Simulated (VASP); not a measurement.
# GeSe2 in VASP: a series of runs

The runs below take GeSe2 through single point, with PBE+D3(BJ).

All numbers are computed with VASP 6.6.1; they aren't measurements. Logs are shortened: lines on timing, memory, paths and dates and some standing lists are left out, and cuts for length are marked.

**1. The cell of the first run**

The cell holds a slab with vacuum, 3 atoms: a = 3.302 Å, b = 3.302 Å, c = 32.000 Å, α = 90.00°, β = 90.00°, γ = 120.00°.

**2. Single point, PBE+D3(BJ)**

INCAR reads:

```
SYSTEM = GeSe2
ALGO = Normal
DIPOL = 0.5 0.5 0.500
EDIFF = 1E-6
ENCUT = 410
GGA = PE
GGA_COMPAT = .False.
IDIPOL = 3
ISIF = 2
ISMEAR = 0
IVDW = 12
LASPH = .True.
LCHARG = .True.
LDIPOL = .True.
LELF = .True.
LREAL = .False.
LVACPOTAV = .True.
LVHAR = .True.
LWAVE = .False.
NBANDS = 20
NELM = 120
NELMDL = -8
PREC = Accurate
SIGMA = 0.1
```

KPOINTS reads:

```
k-points
0
Gamma
  15 15 1
  0 0 0
```

POSCAR reads:

```
GeSe2
1.0
    3.3020000000      0.0000000000      0.0000000000
   -1.6510000000      2.8596158833      0.0000000000
    0.0000000000      0.0000000000     32.0000000000
Ge Se
1 2
Direct
    0.0000000000      0.0000000000      0.5000000000
    0.3333333333      0.6666666667      0.5457968750
    0.6666666667      0.3333333333      0.4542031250
```

Potentials or basis: VASP PAW PBE potentials, release 64 (Ge_d, Se).

Command:

```sh
cat potpaw_PBE.64/Ge_d/POTCAR potpaw_PBE.64/Se/POTCAR > POTCAR
mpirun -np 1 vasp_std > vasp.out
```

OUTCAR:

```text
SYSTEM = GeSe2
   EDIFF = 1E-6
   ENCUT = 410
   GGA = PE
   ISIF = 2
   ISMEAR = 0
   IVDW = 12
   LASPH = .True.
   LREAL = .False.
   NELM = 120
   NELMDL = -8
   PREC = Accurate
 IVDW          = 12

 ion  position               nearest neighbor table
   1  0.000  0.000  0.500-   2 2.40   3 2.40   3 2.40   2 2.40   3 2.40   2 2.40
   2  0.333  0.667  0.546-   1 2.40   1 2.40   1 2.40
   3  0.667  0.333  0.454-   1 2.40   1 2.40   1 2.40

  LATTYP: Found a hexagonal cell.
 ALAT       =     3.3020000000
 C/A-ratio  =     9.6910963053

  Lattice vectors:

 A1 = (   3.3020000000,   0.0000000000,   0.0000000000)
 A2 = (  -1.6510000000,   2.8596158833,   0.0000000000)
 A3 = (   0.0000000000,   0.0000000000,  32.0000000000)

Analysis of symmetry for initial positions (statically):
=====================================================================
 Subroutine PRICEL returns:
 Original cell was already a primitive cell.

 Routine SETGRP: Setting up the symmetry group for a
 hexagonal supercell.

 Subroutine GETGRP returns: Found 12 space group operations
 (whereof 12 operations were pure point group operations)
 out of a pool of 24 trial point group operations.

The static configuration has the point symmetry D_3d.

Analysis of symmetry for dynamics (positions and initial velocities):
=====================================================================
 Subroutine PRICEL returns:
 Original cell was already a primitive cell.

 Routine SETGRP: Setting up the symmetry group for a
 hexagonal supercell.

 Subroutine GETGRP returns: Found 12 space group operations
 (whereof 12 operations were pure point group operations)
 out of a pool of 24 trial point group operations.

The dynamic configuration has the point symmetry D_3d.

 Subroutine INISYM returns: Found 12 space group operations
 (whereof 12 operations are pure point group operations),
 and found     1 'primitive' translations

----------------------------------------------------------------------------------------

                                     Primitive cell

  volume of cell :     302.1585

  direct lattice vectors                    reciprocal lattice vectors
     3.302000000  0.000000000  0.000000000     0.302846760  0.174848658  0.000000000
    -1.651000000  2.859615883  0.000000000     0.000000000  0.349697316  0.000000000
     0.000000000  0.000000000 32.000000000     0.000000000  0.000000000  0.031250000

  length of vectors
     3.302000000  3.302000000 32.000000000     0.349697316  0.349697316  0.031250000

  position of ions in fractional coordinates (direct lattice)
     0.000000000  0.000000000  0.500000000
     0.333333333  0.666666667  0.545796875
     0.666666667  0.333333333  0.454203125

  ion indices of the primitive-cell ions
   primitive index   ion index
                 1           1
                 2           2
                 3           3

----------------------------------------------------------------------------------------

 KPOINTS: k-points

Automatic generation of k-mesh.
 Grid dimensions read from file:
 generate k-points for:   15   15    1

 Generating k-lattice:

  Cartesian coordinates                     Fractional coordinates (reciprocal lattice)
     0.020189784  0.011656577  0.000000000     0.066666667  0.000000000  0.000000000
     0.000000000  0.023313154  0.000000000     0.000000000  0.066666667  0.000000000
     0.000000000  0.000000000  0.031250000     0.000000000  0.000000000  1.000000000

  Length of vectors
     0.023313154  0.023313154  0.031250000

  Shift w.r.t. Gamma in fractional coordinates (k-lattice)
     0.000000000  0.000000000  0.000000000

 Subroutine IBZKPT returns following result:
 ===========================================

 Found     27 irreducible k-points:

 Following reciprocal coordinates:
            Coordinates               Weight
  0.000000  0.000000  0.000000      1.000000
  0.066667  0.000000  0.000000      6.000000
  0.133333  0.000000  0.000000      6.000000
  0.200000 -0.000000  0.000000      6.000000
  0.266667  0.000000  0.000000      6.000000
  0.333333  0.000000  0.000000      6.000000
[... 16 lines left out ...]
  0.333333  0.200000  0.000000     12.000000
  0.400000  0.200000  0.000000      6.000000
 [... further k-points ...]
   k-points           NKPTS =     27   k-points in BZ     NKDIM =     27   number of bands    NBANDS=     20
   number of dos      NEDOS =    301   number of ions     NIONS =      3
   total plane-waves  NPLWV = 124416
   dimension x,y,z NGX =    24 NGY =   24 NGZ =  216
   dimension x,y,z NGXF=    48 NGYF=   48 NGZF=  432
   ions per type =               1   2
   NGX,Y,Z   is equivalent  to a cutoff of  12.08, 12.08, 11.22 a.u.
   NGXF,Y,Z  is equivalent  to a cutoff of  24.17, 24.17, 22.44 a.u.
 SYSTEM =  GeSe2
   PREC   = accura    normal or accurate (medium, high low for compatibility)
   ISTART =      0    job   : 0-new  1-cont  2-samecut
   ICHARG =      2    charge: 1-file 2-atom 10-const
   ISPIN  =      1    spin polarized calculation?
   LNONCOLLINEAR =      F non collinear calculations
   LSORBIT =      F    spin-orbit coupling
   LASPH  =      T    aspherical Exc in radial PAW
   ENCUT  =  410.0 eV  30.13 Ry    5.49 a.u.   5.45  5.45 52.83*2*pi/ulx,y,z
   NELM   =    120;   NELMIN=  2; NELMDL= -8     # of ELM steps
   EDIFF  = 0.1E-05   stopping-criterion for ELM
   LREAL  =      F    real-space projection
   EDIFFG = 0.1E-04   stopping-criterion for IOM
   NSW    =      0    number of steps for IOM
   IBRION =     -1    ionic relax: 0-MD 1-quasi-New 2-CG
   NFREE  =      0    steps in history (QN), initial steepest desc. (CG)
   ISIF   =      2    stress and relaxation
   ISYM   =      2    0-nonsym 1-usesym 2-fastsym
   POTIM  = 0.5000    time-step for ionic-motion
   TEBEG  =    0.0;   TEEND  =   0.0 temperature during run
   PSTRESS=    0.0 pullay stress
   NELECT =      26.0000    total number of electrons
   NUPDOWN=      -1.0000    fix difference up-down
   EMIN   =  10.00;   EMAX   =-10.00  energy-range for DOS
   EFERMI =   0.00;   METHOD = LEGACY
   ISMEAR =     0;   SIGMA  =   0.10  broadening in eV -4-tet -1-fermi 0-gaus
   EFERMI_NEDOS =   21; number of points for ismear=-14 and -15
   IALGO  =     38    algorithm
   IMIX   =      4    mixing-type and parameters
     AMIX     =   0.40;   BMIX     =  1.00
     AMIX_MAG =   1.60;   BMIX_MAG =  1.00
  volume/ion in A,a.u.               =     100.72       679.69
  Fermi-wavevector in a.u.,A,eV,Ry     =   0.722749  1.365798  7.107229  0.522367
  Thomas-Fermi vector in A             =   1.812791
   LORBIT       =      0    0 simple, 1 ext, 2 COOP (PROOUT), +10 PAW based schemes
   GGA     = PE    functional components
   LHFCALC =     F    Hartree Fock is set to
   AEXX    =    0.0000 exact exchange contribution
   IVDW    =    12    specifies the selected vdW correction
   LEPSILON=     F    determine dielectric tensor
   LRPA    =     F    only Hartree local field effects (RPA)
 non-spin polarized calculation
 Gauss-broadening in eV      SIGMA  =   0.10
  energy-cutoff  :      410.00
  volume of cell :      302.16
 maximum number of plane-waves:      5805
 NGX is ok and might be reduce to    24
   NGX = 11   NGY = 11   NGZ =105

 number of electron      26.0000002 magnetization

 dipolmoment           0.000000      0.000000     -0.000000 electrons x Angstroem

 Free energy of the ion-electron system (eV)
  ---------------------------------------------------
  ext. energy  EPLUGINS =         0.00000000
  ---------------------------------------------------
  free energy    TOTEN  =       -10.94480286 eV

  energy without entropy =      -10.93983563  energy(sigma->0) =      -10.94231925

 E-fermi :  -2.7236     XC(G=0):  -2.3563

 val. band max:       -2.7255468453   @ k =   0.4000  -0.0000   0.0000
 cond. band min:      -2.6921507104   @ k =   0.0667   0.0000   0.0000
 fundamental gap:      0.0333961349
 Fermi energy:        -2.7235618862

 k-point     1 :       0.0000    0.0000    0.0000
  band No.  band energies     occupation
      1     -28.0056      2.00000
      2     -28.0056      2.00000
      3     -27.9560      2.00000
      4     -27.9510      2.00000
      5     -27.9510      2.00000
      6     -19.6346      2.00000
[... 12 lines left out ...]
     19       1.7544      0.00000
     20       2.1350      0.00000

 k-point     2 :       0.0667    0.0000    0.0000
  band No.  band energies     occupation
      1     -28.0071      2.00000
      2     -28.0041      2.00000
      3     -27.9549      2.00000
      4     -27.9521      2.00000
      5     -27.9508      2.00000
      6     -19.5627      2.00000
[... 12 lines left out ...]
     19       2.0949      0.00000
     20       2.2912      0.00000

 k-point     3 :       0.1333    0.0000    0.0000
  band No.  band energies     occupation
      1     -28.0116      2.00000
      2     -28.0000      2.00000
      3     -27.9557      2.00000
      4     -27.9511      2.00000
      5     -27.9503      2.00000
      6     -19.3482      2.00000
[... 12 lines left out ...]
     19       2.5303      0.00000
     20       2.6853      0.00000

 k-point     4 :       0.2000   -0.0000    0.0000
  band No.  band energies     occupation
      1     -28.0189      2.00000
      2     -27.9945      2.00000
      3     -27.9602      2.00000
      4     -27.9489      2.00000
      5     -27.9459      2.00000
      6     -18.9949      2.00000
[... 429 lines left out ...]
 k-point    23 :       0.3333    0.2000    0.0000
  band No.  band energies     occupation
      1     -28.0336      2.00000
      2     -27.9977      2.00000
      3     -27.9649      2.00000
      4     -27.9447      2.00000
      5     -27.9270      2.00000
      6     -16.5488      2.00000
[... 12 lines left out ...]
     19       5.2122      0.00000
     20       5.7031      0.00000

 k-point    24 :       0.4000    0.2000    0.0000
  band No.  band energies     occupation
      1     -28.0342      2.00000
      2     -27.9983      2.00000
      3     -27.9650      2.00000
      4     -27.9434      2.00000
      5     -27.9270      2.00000
      6     -16.1569      2.00000
[... 12 lines left out ...]
     19       6.1061      0.00000
     20       6.2020      0.00000

 [... further k-points ...]

------------------------ aborting loop because EDIFF is reached ----------------------------------------

 vacuum level on the upper side and lower side of the slab       (xc-potential included)        -0.131        -0.131

 Edisp (eV)   -0.91309

 E8    (eV) :    -0.4098

  FORCE on cell =-STRESS in cart. coord.  units (eV):
  Direction    XX          YY          ZZ          XY          YZ          ZX
  --------------------------------------------------------------------------------------
  -------------------------------------------------------------------------------------
  Total       8.92110     8.92110     5.84579     0.00000     0.00000     0.00000
  in kB      47.30360    47.30360    30.99696     0.00000     0.00000     0.00000
  external pressure =       41.87 kB  Pullay stress =        0.00 kB

 VOLUME and BASIS-vectors are now :
 -----------------------------------------------------------------------------
  energy-cutoff  :      410.00
  volume of cell :      302.16
      direct lattice vectors                 reciprocal lattice vectors
     3.302000000  0.000000000  0.000000000     0.302846760  0.174848658  0.000000000
    -1.651000000  2.859615883  0.000000000     0.000000000  0.349697316  0.000000000
     0.000000000  0.000000000 32.000000000     0.000000000  0.000000000  0.031250000

 POSITION                                       TOTAL-FORCE (eV/Angst)
 -----------------------------------------------------------------------------------
      0.00000      0.00000     16.00000        -0.000000      0.000000      0.000000
     -0.00000      1.90641     17.46550         0.000000      0.000000      2.016697
      1.65100      0.95321     14.53450         0.000000     -0.000000     -2.016697
 -----------------------------------------------------------------------------------
    total drift:                               -0.000000      0.000000      0.000000

  FREE ENERGIE OF THE ION-ELECTRON SYSTEM (eV)
  ---------------------------------------------------
  free  energy   TOTEN  =       -11.8578904772 eV

  energy  without entropy=      -11.8529232484  energy(sigma->0) =      -11.85540686

 vacuum level on the upper side and lower side of the slab         2.077         2.077
```

It took 2.7 min on 1 thread of Intel Xeon 8481C, shared host; peak memory 0.39 GiB.

Results:

```yaml
Free_energy: -11.8579 eV
Largest_force: 2.017 eV/Å
Band_gap_on_the_k_mesh: zero (bands 13 and 14 overlap by 0.28 eV)
Dispersion_energy_per_atom: -0.304 eV
Work_function_of_the_upper_face: 4.80 eV
Work_function_of_the_lower_face: 4.80 eV
```

Forces on the atoms (eV/Å):
```
Ge   0.000  0.000  0.000
Se   0.000  0.000  2.017
Se   0.000  0.000 -2.017
```

**3. Single point, PBE+D3(BJ)**

This run uses another cell than the first one.

INCAR reads:

```
  PREC = Accurate
  ENCUT = 410
  EDIFF = 1E-6
  ISMEAR = 0
  SIGMA = 0.1
  LREAL = False
  LASPH = True
  NELM = 120
  ALGO = Normal
  ISIF = 2
  LWAVE = False
  LCHARG = True
  LDIPOL = True
  IDIPOL = 3
  DIPOL = 0.5 0.5 0.500
  GGA = PE
  IVDW = 12
  LELF = True
  LVHAR = True
  LVACPOTAV = True
  NBANDS = 20
  GGA_COMPAT = False
  NELMDL = -8
```

KPOINTS reads:

```
regular mesh
0
Gamma
  15 15 1
```

POSCAR reads:

```
GeSe2
1.0
    3.3980000000      0.0000000000      0.0000000000
   -1.6990000000      2.9427543221      0.0000000000
    0.0000000000      0.0000000000     32.0000000000
Ge Se
1 2
Direct
    0.0000000000      0.0000000000      0.5000000000
    0.3333333333      0.6666666667      0.5474375000
    0.6666666667      0.3333333333      0.4525625000
```

Potentials or basis: VASP PAW PBE potentials, release 64 (Ge_d, Se).

Command:

```sh
cat potpaw_PBE.64/Ge_d/POTCAR potpaw_PBE.64/Se/POTCAR > POTCAR
mpirun -np 1 vasp_std > vasp.out
```

OUTCAR:

```text
PREC = Accurate
   ENCUT = 410
   EDIFF = 1E-6
   ISMEAR = 0
   LREAL = False
   LASPH = True
   NELM = 120
   ISIF = 2
   GGA = PE
   IVDW = 12
   NELMDL = -8
 IVDW          = 12

 ion  position               nearest neighbor table
   1  0.000  0.000  0.500-   2 2.48   3 2.48   3 2.48   2 2.48   3 2.48   2 2.48
   2  0.333  0.667  0.547-   1 2.48   1 2.48   1 2.48
   3  0.667  0.333  0.453-   1 2.48   1 2.48   1 2.48

  LATTYP: Found a hexagonal cell.
 ALAT       =     3.3980000000
 C/A-ratio  =     9.4173042966

  Lattice vectors:

 A1 = (   3.3980000000,   0.0000000000,   0.0000000000)
[... 755 lines left out ...]
  --------------------------------------------------------------------------------------
  -------------------------------------------------------------------------------------
  Total       4.80712     4.80712     2.04376     0.00000    -0.00000     0.00000
  in kB      24.06954    24.06954    10.23324     0.00000    -0.00000     0.00000
  external pressure =       19.46 kB  Pullay stress =        0.00 kB

 VOLUME and BASIS-vectors are now :
 -----------------------------------------------------------------------------
  energy-cutoff  :      410.00
  volume of cell :      319.98
      direct lattice vectors                 reciprocal lattice vectors
     3.398000000  0.000000000  0.000000000     0.294290759  0.169908849  0.000000000
    -1.699000000  2.942754322  0.000000000     0.000000000  0.339817698  0.000000000
     0.000000000  0.000000000 32.000000000     0.000000000  0.000000000  0.031250000

 POSITION                                       TOTAL-FORCE (eV/Angst)
 -----------------------------------------------------------------------------------
      0.00000      0.00000     16.00000         0.000000      0.000000     -0.000000
     -0.00000      1.96184     17.51800        -0.000000      0.000000      0.695700
      1.69900      0.98092     14.48200         0.000000     -0.000000     -0.695700
 -----------------------------------------------------------------------------------
    total drift:                                0.000000     -0.000000      0.000000

  FREE ENERGIE OF THE ION-ELECTRON SYSTEM (eV)
  ---------------------------------------------------
  free  energy   TOTEN  =       -12.3898204952 eV

  energy  without entropy=      -12.3842280420  energy(sigma->0) =      -12.38702427

 vacuum level on the upper side and lower side of the slab         1.971         1.971
```

OSZICAR:

```text
N       E                     dE             d eps       ncg     rms          rms(c)
DAV:   1     0.178225611853E+03    0.17823E+03   -0.10077E+04  1216   0.101E+03
DAV:   2     0.114241950960E+02   -0.16680E+03   -0.16095E+03  1448   0.222E+02
DAV:   3    -0.109924863213E+02   -0.22417E+02   -0.22312E+02  1480   0.994E+01
[... 15 lines left out ...]
DAV:  19    -0.115375579740E+02   -0.41383E-04   -0.10620E-06  1140   0.723E-03    0.220E-03
DAV:  20    -0.115375695473E+02   -0.11573E-04   -0.27807E-07  1272   0.192E-03    0.139E-03
DAV:  21    -0.115375747153E+02   -0.51680E-05   -0.94453E-08  1204   0.192E-03    0.301E-04
DAV:  22    -0.115375781239E+02   -0.34086E-05   -0.85403E-08  1100   0.959E-04    0.213E-04
DAV:  23    -0.115375790244E+02   -0.90050E-06   -0.17139E-08  1144   0.498E-04
   1 F= -.12389820E+02 E0= -.12387024E+02  d E =-.559245E-02
```

Wall time 4.8 min (1 thread of Intel Xeon 8481C, shared host); peak memory 0.4 GiB.

Results:

* Free energy: -12.3898 eV
* Largest force: 0.696 eV/Å
* Band gap on the k mesh: zero (bands 13 and 14 overlap by 0.27 eV)
* Dispersion energy per atom: -0.284 eV
* Work function of the upper face: 5.00 eV
* Work function of the lower face: 5.00 eV

Forces on the atoms (eV/Å):
```
Ge   0.000  0.000  0.000
Se   0.000  0.000  0.696
Se   0.000  0.000 -0.696
```

Levels at points of the mesh, in eV from the Fermi level:
| k point | band 10 | band 11 | band 12 | band 13 | band 14 | band 15 | band 16 | band 17 |
| --- | --- | --- | --- | --- | --- | --- | --- | --- |
| (0.00, 0.00, 0.00) | -0.52 | -0.52 | -0.05 | -0.05 | 1.81 | 3.75 | 4.34 | 4.34 |

**4. Single point, PBE+D3(BJ)**

This run uses another cell than the first one.

INCAR reads:

```
PREC = Accurate ; ENCUT = 410
EDIFF = 1E-6 ; ISMEAR = 0
SIGMA = 0.1 ; LREAL = F
LASPH = T ; NELM = 120
ALGO = Normal ; ISIF = 2
LWAVE = F ; LCHARG = F
LDIPOL = T ; IDIPOL = 3
DIPOL = 0.5 0.5 0.500 ; GGA = PE
IVDW = 12 ; NBANDS = 20
GGA_COMPAT = F ; NELMDL = -8
```

KPOINTS is that of step 3.

POSCAR reads:

```
GeSe2
1.0
    3.3980000000      0.0000000000      0.0000000000
   -1.6990000000      2.9427543221      0.0000000000
    0.0000000000      0.0000000000     32.0000000000
Ge Se
1 2
Direct
    0.0000000000      0.0000000000      0.5000000000
    0.3333333333      0.6666666667      0.5441562500
    0.6666666667      0.3333333333      0.4558437500
```

Command:

```sh
cat potpaw_PBE.64/Ge_d/POTCAR potpaw_PBE.64/Se/POTCAR > POTCAR
mpirun -np 1 vasp_std > vasp.out
```

Wall time 2.4 min (1 thread of Intel Xeon 8481C, shared host); peak memory 0.4 GiB.

Results (log left out):

| Property | Result |
| --- | --- |
| Free energy | -12.0802 eV |
| Largest force | 2.325 eV/Å |
| Band gap on the k mesh | zero (bands 13 and 14 overlap by 0.03 eV) |
| Dispersion energy per atom | -0.291 eV |

Forces on the atoms (eV/Å):
```
Ge   0.000  0.000  0.000
Se   0.000  0.000  2.325
Se   0.000  0.000 -2.325
```

Levels at points of the mesh, in eV from the Fermi level:
| k point | band 11 | band 12 | band 13 | band 14 | band 15 | band 16 |
| --- | --- | --- | --- | --- | --- | --- |
| (0.00, 0.00, 0.00) | -0.81 | -0.24 | -0.24 | 2.12 | 3.58 | 4.40 |

**5. Overview**

| cell | gap on the mesh (eV) | largest force (eV/Å) | work function (eV) |
| --- | --- | --- | --- |
| a = 3.302, b = 3.302, c = 32.000 Å, angles 90.0, 90.0, 120.0°, 3 atoms, atomic positions A | none | 2.02 | 4.80 |
| a = 3.398, b = 3.398, c = 32.000 Å, angles 90.0, 90.0, 120.0°, 3 atoms, atomic positions B | none | 0.70 | 5.00 |
| a = 3.398, b = 3.398, c = 32.000 Å, angles 90.0, 90.0, 120.0°, 3 atoms, atomic positions C | none | 2.33 | - |

Alike in all rows: task single point; level PBE+D3(BJ); potentials or basis VASP PAW PBE potentials, release 64 (Ge_d, Se); no spin polarisation; k mesh 15 × 15 × 1; cutoff (eV) 410; smearing gaussian 0.1 eV.

Total energies depend on the potentials used, so only differences within one code and one set of settings carry meaning.

The gap in the log of VASP goes by the Fermi energy; the results here count the filled bands.